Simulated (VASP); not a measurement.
# Ga4As3P (I-42m) in VASP: relaxation of cell and atoms with PBE

Aim: the relaxation of cell and atoms of Ga4As3P with PBE.

Everything below comes from runs of VASP 6.6.1. Logs are shortened: lines on timing, memory, paths and dates and some standing lists are left out, and cuts for length are marked.

### 1 The cell of the first run

It takes space group I-42m (No. 121, tetragonal). Conventional cell: a = 5.419 Å, b = 5.419 Å, c = 10.838 Å, α = 90.00°, β = 90.00°, γ = 90.00°. Within 3.1 Å of P (site symmetry -42m) lie 4 Ga at 2.35 Å. Within 3.1 Å of Ga (site symmetry m) lie 1 P at 2.35 Å and 3 As at 2.35 Å. As (site symmetry -4) has 4 Ga at 2.35 Å within 3.1 Å. As (site symmetry -42m) has 4 Ga at 2.35 Å within 3.1 Å.

### 2 Relaxation of cell and atoms, PBE

File INCAR:

```
  PREC = Accurate
  ENCUT = 600
  EDIFF = 1E-6
  ISMEAR = -1
  SIGMA = 0.02
  LREAL = False
  LASPH = True
  NELM = 80
  ALGO = Normal
  ISIF = 3
  LWAVE = False
  LCHARG = False
  GGA = PE
  IBRION = 2
  NSW = 80
  EDIFFG = -0.005
```

File KPOINTS:

```
Automatic mesh
0
Gamma
  6 6 6
```

File POSCAR:

```
Ga4As3P
1.0
   -2.7094759458      2.7094759458      5.4189518916
    2.7094759458     -2.7094759458      5.4189518916
    2.7094759458      2.7094759458     -5.4189518916
P Ga As
1 4 3
Direct
    0.0000000000      0.0000000000      0.0000000000
    0.6250000000      0.6250000000      0.5000000000
    0.8750000000      0.3750000000      0.0000000000
    0.1250000000      0.1250000000      0.5000000000
    0.3750000000      0.8750000000      0.0000000000
    0.2500000000      0.7500000000      0.5000000000
    0.5000000000      0.5000000000      0.0000000000
    0.7500000000      0.2500000000      0.5000000000
```

Potentials or basis: VASP PAW PBE potentials, release 64 (P, Ga_d, As).

Command:

```sh
> cat potpaw_PBE.64/P/POTCAR potpaw_PBE.64/Ga_d/POTCAR potpaw_PBE.64/As/POTCAR > POTCAR
> mpirun -np 1 vasp_std > vasp.out
```

OUTCAR:

```text
PREC = Accurate
   ENCUT = 600
   EDIFF = 1E-6
   ISMEAR = -1
   LREAL = False
   LASPH = True
   NELM = 80
   ISIF = 3
   GGA = PE
   IBRION = 2
   NSW = 80
   EDIFFG = -0.005

 ion  position               nearest neighbor table
   1  0.000  0.000  0.000-   3 2.35   4 2.35   5 2.35   2 2.35
   2  0.625  0.625  0.500-   1 2.35   6 2.35   8 2.35   7 2.35
   3  0.875  0.375  0.000-   1 2.35   6 2.35   7 2.35   8 2.35
   4  0.125  0.125  0.500-   6 2.35   7 2.35   8 2.35   1 2.35
   5  0.375  0.875  0.000-   1 2.35   7 2.35   8 2.35   6 2.35
   6  0.250  0.750  0.500-   2 2.35   4 2.35   5 2.35   3 2.35
   7  0.500  0.500  0.000-   2 2.35   3 2.35   5 2.35   4 2.35
   8  0.750  0.250  0.500-   2 2.35   3 2.35   4 2.35   5 2.35

  LATTYP: Found a body centered tetragonal cell.
 ALAT       =     5.4189518916
 C/A-ratio  =     2.0000000000

  Lattice vectors:

 A1 = (  -2.7094759458,   2.7094759458,   5.4189518916)
 A2 = (   2.7094759458,  -2.7094759458,   5.4189518916)
 A3 = (   2.7094759458,   2.7094759458,  -5.4189518916)

Analysis of symmetry for initial positions (statically):
=====================================================================
 Subroutine PRICEL returns:
 Original cell was already a primitive cell.

 Routine SETGRP: Setting up the symmetry group for a
 body centered tetragonal supercell.

 Subroutine GETGRP returns: Found  8 space group operations
 (whereof  8 operations were pure point group operations)
 out of a pool of 16 trial point group operations.

The static configuration has the point symmetry D_2d.

Analysis of symmetry for dynamics (positions and initial velocities):
=====================================================================
 Subroutine PRICEL returns:
 Original cell was already a primitive cell.

 Routine SETGRP: Setting up the symmetry group for a
 body centered tetragonal supercell.

 Subroutine GETGRP returns: Found  8 space group operations
 (whereof  8 operations were pure point group operations)
 out of a pool of 16 trial point group operations.

The dynamic configuration has the point symmetry D_2d.

 Subroutine INISYM returns: Found  8 space group operations
 (whereof  8 operations are pure point group operations),
 and found     1 'primitive' translations

----------------------------------------------------------------------------------------

                                     Primitive cell

  volume of cell :     159.1277

  direct lattice vectors                    reciprocal lattice vectors
    -2.709475946  2.709475946  5.418951892     0.000000000  0.184537531  0.092268765
     2.709475946 -2.709475946  5.418951892     0.184537531  0.000000000  0.092268765
     2.709475946  2.709475946 -5.418951892     0.184537531  0.184537531  0.000000000

[... 95 lines left out ...]
   EDIFF  = 0.1E-05   stopping-criterion for ELM
   LREAL  =      F    real-space projection
   EDIFFG = -.5E-02   stopping-criterion for IOM
   NSW    =     80    number of steps for IOM
   IBRION =      2    ionic relax: 0-MD 1-quasi-New 2-CG
   NFREE  =      1    steps in history (QN), initial steepest desc. (CG)
   ISIF   =      3    stress and relaxation
   ISYM   =      2    0-nonsym 1-usesym 2-fastsym
   POTIM  = 0.5000    time-step for ionic-motion
   TEBEG  =    0.0;   TEEND  =   0.0 temperature during run
   PSTRESS=    0.0 pullay stress
   NELECT =      72.0000    total number of electrons
   NUPDOWN=      -1.0000    fix difference up-down
   EMIN   =  10.00;   EMAX   =-10.00  energy-range for DOS
   EFERMI =   0.00;   METHOD = LEGACY
   ISMEAR =    -1;   SIGMA  =   0.02  broadening in eV -4-tet -1-fermi 0-gaus
   EFERMI_NEDOS =   21; number of points for ismear=-14 and -15
   IALGO  =     38    algorithm
   IMIX   =      4    mixing-type and parameters
     AMIX     =   0.40;   BMIX     =  1.00
     AMIX_MAG =   1.60;   BMIX_MAG =  1.00
  volume/ion in A,a.u.               =      19.89       134.23
  Fermi-wavevector in a.u.,A,eV,Ry     =   1.256812  2.375031 21.491447  1.579577
  Thomas-Fermi vector in A             =   2.390502
   LORBIT       =      0    0 simple, 1 ext, 2 COOP (PROOUT), +10 PAW based schemes
   GGA     = PE    functional components
   LHFCALC =     F    Hartree Fock is set to
   AEXX    =    0.0000 exact exchange contribution
   IVDW    =     0    specifies the selected vdW correction
   LEPSILON=     F    determine dielectric tensor
   LRPA    =     F    only Hartree local field effects (RPA)
 conjugate gradient relaxation of ions
 non-spin polarized calculation
  energy-cutoff  :      600.00
  volume of cell :      159.13
 maximum number of plane-waves:      5343
 NGX is ok and might be reduce to    54
   NGX = 27   NGY = 27   NGZ = 27

--------------------------------------- Ionic step        1  -------------------------------------------

 number of electron      72.0000000 magnetization

 Free energy of the ion-electron system (eV)
  ---------------------------------------------------
  ext. energy  EPLUGINS =         0.00000000
  ---------------------------------------------------
  free energy    TOTEN  =       -32.93731997 eV

  energy without entropy =      -32.93731997  energy(sigma->0) =      -32.93731997

 E-fermi :   5.5676     XC(G=0): -10.1089

 val. band max:        5.1159210787   @ k =   0.0000   0.0000   0.0000
 cond. band min:       6.4022490010   @ k =  -0.1667  -0.1667   0.1667
 fundamental gap:      1.2863279223
 Fermi energy:         5.5675604024

 k-point     1 :       0.0000    0.0000    0.0000
  band No.  band energies     occupation
      1     -10.0247      2.00000
      2     -10.0116      2.00000
      3      -9.9556      2.00000
      4      -9.8500      2.00000
      5      -9.8496      2.00000
      6      -9.8496      2.00000
[... 1214 lines left out ...]
  FREE ENERGIE OF THE ION-ELECTRON SYSTEM (eV)
  ---------------------------------------------------
  free  energy   TOTEN  =       -33.8951151429 eV

  energy  without entropy=      -33.8951150721  energy(sigma->0) =      -33.89511511

[... ionic steps 4 to 11 ...]

--------------------------------------- Ionic step       12  -------------------------------------------

 number of electron      72.0000005 magnetization

------------------------ aborting loop because EDIFF is reached ----------------------------------------
[... 79 lines left out ...]
--------------------------------------- Ionic step       14  -------------------------------------------

 number of electron      72.0000005 magnetization

 Free energy of the ion-electron system (eV)
  ---------------------------------------------------
  ext. energy  EPLUGINS =         0.00000000
  ---------------------------------------------------
  free energy    TOTEN  =       -33.91694995 eV

  energy without entropy =      -33.91694990  energy(sigma->0) =      -33.91694993

 E-fermi :   3.9362     XC(G=0):  -9.4485

 val. band max:        3.6826517918   @ k =   0.0000   0.0000   0.0000
 cond. band min:       4.1679778615   @ k =   0.0000   0.0000   0.0000
 fundamental gap:      0.4853260697
 Fermi energy:         3.9362159883

 k-point     1 :       0.0000    0.0000    0.0000
  band No.  band energies     occupation
      1     -11.0902      2.00000
      2     -11.0789      2.00000
      3     -11.0763      2.00000
      4     -10.9946      2.00000
      5     -10.9945      2.00000
      6     -10.9945      2.00000
[... 1130 lines left out ...]
  FREE ENERGIE OF THE ION-ELECTRON SYSTEM (eV)
  ---------------------------------------------------
  free  energy   TOTEN  =       -33.9169499501 eV

  energy  without entropy=      -33.9169499049  energy(sigma->0) =      -33.91694993

 reached required accuracy - stopping structural energy minimisation
```

Run time: 36 min. Hardware: 1 thread of AMD EPYC 9R45 (Zen 5), shared host; peak memory 0.53 GiB.

What came out:

```yaml
Free_energy: -33.9169 eV
Relaxed_volume: 23.00 Å³/atom
Relaxed_cell: a = 6.965 Å, b = 6.965 Å, c = 6.965 Å, α = 131.80°, β = 131.80°, γ = 70.54°
Space_group_after_relaxing_to_0.1_Å: I-42m (No. 121)
Energy_gained_by_relaxing: 122.5 meV/atom
Ionic_steps: 14
Pressure_after_relaxing: 0.0 GPa
Largest_force_after_relaxing: 0.003 eV/Å
Band_gap_on_the_k_mesh: 0.49 eV
```

Forces on the atoms (eV/Å):
```
P    0.000  0.000  0.000
Ga   0.002  0.002  0.001
Ga  -0.002  0.002 -0.001
Ga  -0.002 -0.002  0.001
Ga   0.002 -0.002 -0.001
As   0.000  0.000  0.000
As   0.000  0.000  0.000
As   0.000  0.000  0.000
```

Step by step:
```
step  energy change (eV)  largest force (eV/Å)  pressure (GPa)  volume (Å³)
   1              0.0000                0.8254           13.20       159.13
   2             -0.7367                0.1550           -4.36       199.93
   3             -0.9578                0.3238           -0.29       184.63
   4             -0.9575                0.3311            0.09       184.09
   5             -0.9722                0.1913            0.12       183.72
   6             -0.9786                0.0561            0.25       183.34
   7             -0.9788                0.0430            0.28       183.26
   8             -0.9793                0.0146           -0.40       184.47
   9             -0.9795                0.0250            0.05       184.03
  10             -0.9795                0.0215           -0.09       184.11
  11             -0.9795                0.0253           -0.05       184.07
  12             -0.9795                0.0268            0.00       184.06
  13             -0.9796                0.0075           -0.01       184.01
  14             -0.9796                0.0030           -0.01       183.99
```

Final structure:
```xyz
8
Lattice="-2.8441 2.8441 5.6867 2.8441 -2.8441 5.6867 2.8441 2.8441 -5.6867" Properties=species:S:1:pos:R:3 pbc="T T T"
P     0.0000    0.0000    0.0000
Ga    1.4600    1.4600    4.2916
Ga   -1.4600    1.4600    7.0819
Ga    1.3841    1.3841   -1.3951
Ga    1.4600   -1.4600    7.0819
As    2.8441    0.0000    2.8434
As    0.0000    0.0000    5.6867
As    0.0000    2.8441    2.8434
```

Caveat: the volume moved by over 15 % at a fixed basis, so the end points are rough; semilocal functionals underestimate gaps, and a narrow one can read as zero.
